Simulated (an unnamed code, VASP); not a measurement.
## One calculation of Si5O, two programs

```
CELL_PARAMETERS angstrom
4.73851 0.00000 0.00000
-2.36926 4.10367 0.00000
0.00000 0.00000 7.93868
ATOMIC_POSITIONS crystal
Si 0.00000 0.00000 0.88918
Si 0.00000 0.00000 0.11082
Si 0.50000 0.00000 0.00000
Si 0.00000 0.50000 0.00000
Si 0.50000 0.50000 0.00000
O 0.00000 0.00000 0.50000
```

Alike in both runs: task relaxation of cell and atoms; functional PBE; k mesh 6 × 6 × 2; occupations gaussian, width 0.1 eV; collinear spin.

|  | VASP | unnamed code |
| --- | --- | --- |
| version | VASP 6.6.1 | unnamed code |
| potentials or method | VASP PAW PBE potentials, release 64 (Si, O) | scalar-relativistic, plane waves, PAW |
| plane-wave cutoff (eV) | 600 | 420 |
| valence electrons in the cell | 26 | 26 |

```csv
,VASP,unnamed code,unnamed code less VASP
"gap on the k mesh at the Fermi level, each at its own relaxed structure (eV)",none,none,-
net moment per atom (μB),0.00,0.00,0.000
relaxed volume (Å³/atom),19.98,20.05,+0.068
relaxed length of the cell vector where the two differ most in proportion (Å),5.811,5.822,+0.0110
```

A gap of «none» marks a metal or a gap that the smearing closes. The unnamed code's warnings: seeded moment not kept.

The k mesh is coarse, so the values compare programs but aren't converged. Noted on VASP's run: the volume moved by over 15 %.

Cost of the runs:

|  | VASP | unnamed code |
| --- | --- | --- |
| wall time | not given | 242 s |
| run on | 1 core | 1 thread |
| processor | Intel Xeon 6975P-C (Granite Rapids) | Intel Xeon at 2.5 GHz (Skylake/Cascade Lake) |
| launch command | `mpirun -np 1 vasp_std > vasp.out` | `dft run input.yaml --threads 1 --pin off --max-ram 2560MiB --backend cpu --events-out ev --progress --plain --runs-dir out` |

Each run was timed once on a host shared with other jobs, which can slow it. The unnamed code's time covers its whole relaxation, of 12 steps. The unnamed code was a development build. These times show the scale of the cost.
